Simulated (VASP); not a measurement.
# PrAlF (P4/mmm) in VASP: a series of runs, part 2 of 2

VASP 6.6.1. The steps go on from the part before.

## Step 4: Relaxation of cell and atoms, PBE

Contents of INCAR:

```
SYSTEM = PrAlF
ALGO     = Normal         ! electronic algorithm
EDIFF    = 1E-7           ! SCF threshold, eV
EDIFFG   = -0.04          ! ionic threshold
ENCUT    = 600            ! plane-wave cutoff, eV
GGA      = PE             ! functional
GGA_COMPAT= .False.      
IBRION   = 2              ! ionic algorithm
ISIF     = 3              ! what is computed and relaxed
ISMEAR   = 0              ! smearing method
LASPH    = .True.         ! aspherical terms in the spheres
LCHARG   = .False.        ! write CHGCAR
LMAXMIX  = 6              ! l up to which the mixer works
LREAL    = .False.        ! projectors in reciprocal space
LWAVE    = .False.        ! write WAVECAR
NELM     = 200            ! most SCF steps
NELMIN   = 4            
NSW      = 90             ! ionic steps
PREC     = Accurate       ! precision mode
SIGMA    = 0.1            ! smearing width, eV
```

Contents of KPOINTS:

```
k-points
0
Gamma
  6 6 4
  0 0 0
```

Contents of POSCAR:

```
PrAlF
1.0
    3.3066519800      0.0000000000      0.0000000000
    0.0000000000      3.3066519800      0.0000000000
    0.0000000000      0.0000000000      4.6448524900
Pr Al F
1 1 1
Direct
    0.5000000000      0.5000000000      0.0000000000
    0.5000000000      0.5000000000      0.5000000000
    0.0000000000      0.0000000000      0.0000000000
```

Run with:

```sh
cat potpaw_PBE.64/Pr_3/POTCAR potpaw_PBE.64/Al/POTCAR potpaw_PBE.64/F/POTCAR > POTCAR
mpirun -np 1 vasp_std > vasp.out
```

It took 2.4 min on 1 thread of Intel Xeon Platinum 8375C at 2.90GHz (Ice Lake), shared host; peak memory 0.2 GiB.

The run converged. Its results:

- Free energy: -13.8656 eV
- Relaxed volume: 24.25 Å³/atom
- Relaxed cell: a = 3.465 Å, b = 3.465 Å, c = 6.059 Å, α = 90.00°, β = 90.00°, γ = 90.00°
- Space group after relaxing (to 0.1 Å): P4/mmm (No. 123)
- Energy gained by relaxing: 1202.9 meV/atom
- Ionic steps: 8
- Pressure after relaxing: 0.0 GPa
- Band gap on the k mesh: zero (an odd number of electrons rules out a gap without spin polarisation)

The path:
```
step  energy change (eV)  largest force (eV/Å)  pressure (GPa)  volume (Å³)
   1              0.0000                0.0000           40.09        50.79
   2             -3.0282                0.0000           -8.40        85.66
   3             -3.6033                0.0000            1.13        71.37
   4             -3.6082                0.0000            0.15        72.53
   5             -3.6076                0.0000            0.54        72.06
   6             -3.6082                0.0000            0.20        72.45
   7             -3.6082                0.0000            0.26        72.39
   8             -3.6087                0.0000           -0.04        72.74
```

Final structure:
```
CELL_PARAMETERS angstrom
3.46483 0.00000 0.00000
0.00000 3.46483 0.00000
0.00000 0.00000 6.05949
ATOMIC_POSITIONS crystal
Pr 0.50000 0.50000 0.00000
Al 0.50000 0.50000 0.50000
F 0.00000 0.00000 0.00000
```

Levels at points of the mesh, in eV from the Fermi level:
```
           k point  band 9  band 10  band 11  band 12  band 13  band 14
(0.00, 0.00, 0.00)   -6.13    -1.41     0.12     1.50     2.99     3.04
(0.50, 0.00, 0.00)   -4.31    -1.43     0.40     1.56     1.79     3.97
(0.50, 0.50, 0.00)   -2.54    -0.07    -0.07     0.25     0.25     2.19
(0.00, 0.00, 0.50)   -5.25    -2.41    -1.39     1.55     2.57     2.57
(0.50, 0.00, 0.50)   -3.46    -1.73    -1.11     1.82     2.61     3.28
(0.50, 0.50, 0.50)   -1.30    -1.19    -1.19    -0.05     2.91     2.91
```

Caveat: the volume moved by over 15 % at a fixed basis, so the end points are rough; spin-orbit coupling is left out, which moves the levels of the heavy elements; the 4f electrons are frozen in the core, so they carry no moment and show no levels; an odd number of electrons without spin polarisation forces a metal; a magnetic or distorted state may lie lower; the run has no spin polarisation.

## Step 5: Single point, PBE

This run uses another cell than the first one, of 25.08 Å³/atom.

Contents of INCAR:

```
PREC = Accurate ; ENCUT = 600
EDIFF = 1E-6 ; ISMEAR = 0
SIGMA = 0.1 ; LREAL = False
LASPH = True ; NELM = 200
ALGO = Normal ; ISIF = 2
LWAVE = False ; LCHARG = False
GGA = PE ; NBANDS = 18
GGA_COMPAT = False ; LMAXMIX = 6
```

Contents of KPOINTS:

```
regular mesh
0
Gamma
  14 14 8
```

Contents of POSCAR:

```
PrAlF
1.0
    3.4632070810      0.0000000000      0.0000000000
    0.0000000000      3.4632070810      0.0000000000
    0.0000000000      0.0000000000      6.2726086812
Pr Al F
1 1 1
Direct
    0.5000000000      0.5000000000      0.0000000000
    0.5000000000      0.5000000000      0.5000000000
    0.0000000000      0.0000000000      0.0000000000
```

Run with:

```sh
cat potpaw_PBE.64/Pr_3/POTCAR potpaw_PBE.64/Al/POTCAR potpaw_PBE.64/F/POTCAR > POTCAR
mpirun -np 1 vasp_std > vasp.out
```

Run time: 2.4 min. Hardware: 1 thread of Intel Xeon Platinum 8375C at 2.90GHz (Ice Lake), shared host; peak memory 0.43 GiB.

It converged, with:

```
Free energy            : -14.0265 eV
Pressure               : 0.0 GPa
Band gap on the k mesh : zero (an odd number of electrons rules out a gap without spin polarisation)
```

Levels at points of the mesh, in eV from the Fermi level:
```
           k point  band 8  band 9  band 10  band 11  band 12  band 13  band 14  band 15
(0.00, 0.00, 0.00)   -7.30   -6.04    -1.58    -0.15     1.40     2.52     2.94     2.94
(0.50, 0.00, 0.00)   -7.60   -4.18    -1.42     0.33     1.36     1.63     3.51     3.57
(0.50, 0.50, 0.00)   -7.16   -2.35    -0.12    -0.12     0.29     0.29     2.13     3.14
(0.00, 0.00, 0.50)   -7.37   -5.33    -2.42    -1.57     1.43     2.63     2.63     4.10
(0.50, 0.00, 0.50)   -7.63   -3.49    -1.69    -1.04     1.67     2.26     2.92     3.31
(0.50, 0.50, 0.50)   -7.16   -1.33    -1.08    -1.08     0.09     2.47     2.54     2.54
```

Caveat: spin-orbit coupling is left out, which moves the levels of the heavy elements; the 4f electrons are frozen in the core, so they carry no moment and show no levels; an odd number of electrons without spin polarisation forces a metal; a magnetic or distorted state may lie lower; the run has no spin polarisation.

## Step 6: Relaxation of cell and atoms, PBE

This run uses another cell than the first one, of 24.94 Å³/atom.

Contents of INCAR:

```
SYSTEM = PrAlF
PREC = Accurate
ENCUT = 600
EDIFF = 1E-7
ISMEAR = 0
SIGMA = 0.1
LREAL = .FALSE.
LASPH = .TRUE.
NELM = 200
ALGO = Normal
ISIF = 3
LWAVE = .FALSE.
LCHARG = .FALSE.
GGA = PE
IBRION = 2
NSW = 100
EDIFFG = -0.01
GGA_COMPAT = .FALSE.
NELMIN = 4
LMAXMIX = 6
```

Contents of KPOINTS:

```
Automatic mesh
0
G
  14 14 8
  0 0 0
```

Contents of POSCAR:

```
PrAlF
1.0
    3.4715508374      0.0000000000      0.0000000000
    0.0000000000      3.4715508374      0.0000000000
    0.0000000000      0.0000000000      6.2075057773
Pr Al F
1 1 1
Direct
    0.5000000000      0.5000000000      0.0000000000
    0.5000000000      0.5000000000      0.5000000000
    0.0000000000      0.0000000000      0.0000000000
```

Potentials or basis: VASP PAW PBE potentials, release 64 (Pr_3, Al, F), 4f in core.

Run with:

```sh
cat potpaw_PBE.64/Pr_3/POTCAR potpaw_PBE.64/Al/POTCAR potpaw_PBE.64/F/POTCAR > POTCAR
mpirun -np 1 vasp_std > vasp.out
```

Wall time 8.5 min (1 thread of Intel Xeon Platinum 8375C at 2.90GHz (Ice Lake), shared host); peak memory 0.42 GiB.

Results (log left out):

```yaml
Free_energy: -14.0263 eV
Relaxed_volume: 25.07 Å³/atom
Relaxed_cell: a = 3.463 Å, b = 3.463 Å, c = 6.271 Å, α = 90.00°, β = 90.00°, γ = 90.00°
Space_group_after_relaxing_to_0.1_Å: P4/mmm (No. 123)
Energy_gained_by_relaxing: 1.0 meV/atom
Ionic_steps: 4
Pressure_after_relaxing: 0.0 GPa
Band_gap_on_the_k_mesh: zero (an odd number of electrons rules out a gap without spin polarisation)
```

Step by step:
| step | energy change (eV) | largest force (eV/Å) | pressure (GPa) | volume (Å³) |
| --- | --- | --- | --- | --- |
| 1 | 0.0000 | 0.0000 | 0.07 | 74.81 |
| 2 | -0.0027 | 0.0000 | 0.13 | 74.93 |
| 3 | -0.0028 | 0.0000 | 0.14 | 74.95 |
| 4 | -0.0029 | 0.0000 | -0.03 | 75.20 |

Final structure:
```
Pr Al F
1.0
     3.46274    0.00000    0.00000
     0.00000    3.46274    0.00000
     0.00000    0.00000    6.27130
Pr Al F
1 1 1
Direct
  0.50000 0.50000 0.00000
  0.50000 0.50000 0.50000
  0.00000 0.00000 0.00000
```

Levels at points of the mesh, in eV from the Fermi level:
| k point | band 7 | band 8 | band 9 | band 10 | band 11 | band 12 | band 13 | band 14 |
| --- | --- | --- | --- | --- | --- | --- | --- | --- |
| (0.00, 0.00, 0.00) | -7.45 | -7.30 | -6.05 | -1.58 | -0.15 | 1.40 | 2.52 | 2.94 |
| (0.50, 0.00, 0.00) | -8.69 | -7.60 | -4.18 | -1.42 | 0.33 | 1.36 | 1.63 | 3.51 |
| (0.50, 0.50, 0.00) | -7.16 | -7.16 | -2.35 | -0.12 | -0.12 | 0.29 | 0.29 | 2.13 |
| (0.00, 0.00, 0.50) | -7.45 | -7.37 | -5.33 | -2.42 | -1.57 | 1.43 | 2.63 | 2.63 |
| (0.50, 0.00, 0.50) | -8.69 | -7.63 | -3.49 | -1.69 | -1.04 | 1.67 | 2.26 | 2.93 |
| (0.50, 0.50, 0.50) | -7.16 | -7.16 | -1.32 | -1.08 | -1.08 | 0.09 | 2.47 | 2.54 |

Caveat: spin-orbit coupling is left out, which moves the levels of the heavy elements; the 4f electrons are frozen in the core, so they carry no moment and show no levels; an odd number of electrons without spin polarisation forces a metal; a magnetic or distorted state may lie lower; the run has no spin polarisation. Spin polarisation is off, so any magnetic state and its effect on volume and gap are missing.

## Step 7: Overview

```tsv
task	cell	k mesh	gap on the mesh (eV)	pressure (GPa)	relaxed volume (Å³/atom)
single point	a = 3.307, b = 3.307, c = 4.645 Å, 3 atoms	6 × 6 × 4	none	40.1	-
single point	a = 3.472, b = 3.472, c = 6.208 Å, 3 atoms	6 × 6 × 4	none	-0.1	-
relaxation of cell and atoms	relaxed from a = 3.307, b = 3.307, c = 4.645 Å, 3 atoms	6 × 6 × 4	none	0.0	24.25
single point	a = 3.463, b = 3.463, c = 6.273 Å, 3 atoms	14 × 14 × 8	none	0.0	-
relaxation of cell and atoms	relaxed from a = 3.472, b = 3.472, c = 6.208 Å, 3 atoms	14 × 14 × 8	none	0.0	25.07
```

Alike in all rows: level PBE; potentials or basis VASP PAW PBE potentials, release 64 (Pr_3, Al, F), 4f in core; no spin polarisation; cutoff (eV) 600; smearing gaussian 0.1 eV.

Caveats: spin-orbit coupling is left out, which moves the levels of the heavy elements; the 4f electrons are frozen in the core, so they carry no moment and show no levels; an odd number of electrons without spin polarisation forces a metal; a magnetic or distorted state may lie lower; the run has no spin polarisation; the stress differs along the axes, from 14 to 93 GPa (at least some runs); the volume moved by over 15 % at a fixed basis, so the end points are rough (at least some runs).

Total energies depend on the potentials used, so only differences within one code and one set of settings carry meaning.
